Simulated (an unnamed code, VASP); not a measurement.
**CaC2: VASP beside the unnamed code**

```
Ca C
1.0
    -1.93430    1.93430    3.20211
     1.93430   -1.93430    3.20211
     1.93430    1.93430   -3.20211
Ca C
1 2
Direct
  0.00000 0.00000 0.00000
  0.62051 0.59789 0.02262
  0.42473 0.40211 0.02262
```

Change from the starting cell: all C atoms moved +0.087 Å, as atom 2 along Cartesian [0 1 0].

Alike in both runs: task single point; functional LDA; k mesh 10 × 10 × 10; occupations gaussian, width 0.05 eV; no spin polarisation.

|  | VASP | unnamed code |
| --- | --- | --- |
| version | VASP 6.6.1 | unnamed code |
| potentials or method | VASP PAW LDA potentials, release 64 (Ca_sv, C), cutoff 520 eV | scalar-relativistic, plane waves, PAW |
| valence electrons in the cell | 18 | 18 |

The unnamed code gave:

* gap on the k mesh at the Fermi level (eV): 1.19
* least direct gap on the mesh (eV): 2.24
* pressure (GPa): -4.3
* traceless stress, the component that is largest in VASP (GPa): -0.95
* rms of the force components (eV/Å): 0.096

Q: Estimate VASP's values.

A: gap on the k mesh at the Fermi level (eV): 1.17; least direct gap on the mesh (eV): 2.23; pressure (GPa): -4.0; traceless stress, the component that is largest in VASP (GPa): -0.63; rms of the force components (eV/Å): 0.123.

LDA's correlation is that of Perdew and Zunger in VASP and of Perdew and Wang (1992) in the unnamed code. Atom by atom the forces differ by 0.043 eV/Å (rms over components).
